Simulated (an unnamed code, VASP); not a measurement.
# One calculation of Zr3Si, two programs

INCAR

```
  PREC = Accurate
  ENCUT = 520
  EDIFF = 1E-6
  ISMEAR = 0
  SIGMA = 0.05
  LREAL = F
  LASPH = T
  NELM = 100
  ALGO = Normal
  ISIF = 2
  LWAVE = F
  LCHARG = T
  GGA = PS
  LELF = T
  LVHAR = T
  NBANDS = 28
```

Contents of KPOINTS:

```
regular mesh
0
Gamma
  8 8 8
```

POSCAR

```
Zr3Si
1.0
    4.2287128324      0.0000000000      0.0000000000
    0.0000000000      4.2287128324      0.0000000000
    0.0000000000      0.0000000000      4.2287128324
Zr Si
3 1
Direct
    0.0000000000      0.5000000000      0.5000000000
    0.5000000000      0.5000000000      0.0000000000
    0.5000000000      0.0000000000      0.5000000000
    0.0000000000      0.0000000000      0.0000000000
```

Input for the unnamed code:

```yaml
crystal:
  lattice:
    - [4.2287128324, 0.0, 0.0]
    - [0.0, 4.2287128324, 0.0]
    - [0.0, 0.0, 4.2287128324]
  atoms:
    - { symbol: Zr, position: [0.0, 0.5, 0.5] }
    - { symbol: Zr, position: [0.5, 0.5, 0.0] }
    - { symbol: Zr, position: [0.5, 0.0, 0.5] }
    - { symbol: Si, position: [0.0, 0.0, 0.0] }
basis:
  ecutwfc: 420
  ecutrho_ratio: 4
kpoints:
  mp_grid: { grid: [8, 8, 8] }
hamiltonian:
  xc: pbesol
scf:
  occupations: { method: gaussian, width: 0.05 }
output:
  forces: true
  stress: true
  eigenvalues: true
```

Alike in both runs: task single point; functional PBEsol; k mesh 8 × 8 × 8; occupations gaussian, width 0.05 eV; no spin polarisation.

|  | VASP | unnamed code |
| --- | --- | --- |
| version | VASP 6.6.1 | unnamed code |
| potentials or method | VASP PAW PBE potentials, release 64 (Zr_sv, Si) | scalar-relativistic, plane waves, PAW |
| plane-wave cutoff (eV) | 520 | 420 |
| valence electrons in the cell | 40 | 40 |

|  | VASP | unnamed code | unnamed code less VASP |
| --- | --- | --- | --- |
| pressure (GPa) | 2.6 | 2.5 | -0.12 |

VASP's potentials were made for PBE, not for PBEsol.
